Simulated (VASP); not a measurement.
MoS3:

```
Mo S
1.0
     4.53695    0.00000    0.00000
     0.00000    4.53695    0.00000
     0.00000    0.00000    4.53695
Mo S
1 3
Cartesian
  0.0000 0.0000 0.0000
  0.0000 0.0000 2.2685
  0.0000 2.2685 0.0000
  2.2685 0.0000 0.0000
```

- Program: VASP 6.6.1
- Task: relaxation of cell and atoms
- Functional: PBE
- Potentials or basis: VASP PAW PBE potentials, release 64 (Mo_sv, S)
- Cutoff: 600 eV
- k mesh: 4 × 4 × 4
- Occupations: gaussian, width 0.1 eV
- Spin: no spin polarisation
- Hubbard terms: Mo d U = 4.38 eV

At the start: pressure 11.2 GPa; volume 23.35 Å³/atom.

**Question.** Where does the relaxation end?

**Answer.** Over 3 steps the energy falls by 83.9 meV/atom and the volume is 26.05 Å³/atom (+11.6 %); space group Pm-3m (No. 221, to 0.05 Å).

Step by step:
```
step  energy change (eV)  largest force (eV/Å)  pressure (GPa)  volume (Å³)
   1              0.0000                0.0000           11.19        93.39
   2              0.0142                0.0000           -7.56       117.21
   3             -0.3355                0.0000           -0.18       104.19
```

Final structure:
```cif
data_structure
_symmetry_space_group_name_H-M 'P 1'
_symmetry_Int_Tables_number 1
_cell_length_a 4.7055
_cell_length_b 4.7055
_cell_length_c 4.7055
_cell_angle_alpha 90.000
_cell_angle_beta 90.000
_cell_angle_gamma 90.000
_cell_volume 104.19
loop_
_atom_site_label
_atom_site_type_symbol
_atom_site_fract_x
_atom_site_fract_y
_atom_site_fract_z
_atom_site_occupancy
Mo1 Mo 0.00000 0.00000 0.00000 1
S1 S 0.00000 0.00000 0.50000 1
S2 S 0.00000 0.50000 0.00000 1
S3 S 0.50000 0.00000 0.00000 1
```

Caveat: U without spin polarisation on a metal has little footing.

Timing: the PBE+U cell relaxation behind this (4 atoms in its input) took 55 s of wall time on one MPI rank of Intel Xeon Platinum 8259CL (Skylake/Cascade Lake). Launch command: `mpirun -np 1 vasp_std > vasp.out`. The host was shared with other jobs.
